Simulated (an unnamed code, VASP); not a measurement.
**One calculation of NiO, two programs**

```xyz
2
Lattice="0.0000 2.1756 2.1756 2.1756 0.0000 2.1756 2.1756 2.1756 0.0000" Properties=species:S:1:pos:R:3 pbc="T T T"
Ni    0.0000    0.0000    0.0000
O     2.1756    2.1756    2.1756
```

Alike in both runs: task single point; functional PBE; k mesh 12 × 12 × 12; occupations gaussian, width 0.02 eV; collinear spin; Hubbard terms Ni d U = 6.2 eV.

|  | VASP | unnamed code |
| --- | --- | --- |
| version | VASP 6.6.1 | unnamed code |
| potentials or method | VASP PAW PBE potentials, release 64 (Ni_sv_GW, O_h) | scalar-relativistic, plane waves, PAW |
| plane-wave cutoff (eV) | 1340 | 420 |
| valence electrons in the cell | 24 | 24 |

```tsv
	VASP	unnamed code	unnamed code less VASP
gap on the k mesh at the Fermi level (eV)	1.72	1.65	-0.070
least direct gap on the mesh (eV)	2.67	2.58	-0.095
pressure (GPa)	-10.8	-9.2	+1.56
net moment per atom (μB)	1.00	1.00	0.000
size of the moment on the site where the two differ most (μB)	0.12	0.18	+0.061
```

Site moments also hang on the region over which each program counts them. The programs project onto different local orbitals, so the same U acts differently, and such runs can settle in different states.

Run times:

- unnamed code: 11 s of wall time on 1 thread of an Arm Neoverse V2, started by `dft run input.yaml --threads 1 --pin off --max-ram 2560MiB --backend cpu --events-out ev --progress --plain --runs-dir out`.

Each time is that of a single run on a host shared with other jobs, which can slow it. A run may also have computed things that aren't shown. The unnamed code was a development build.
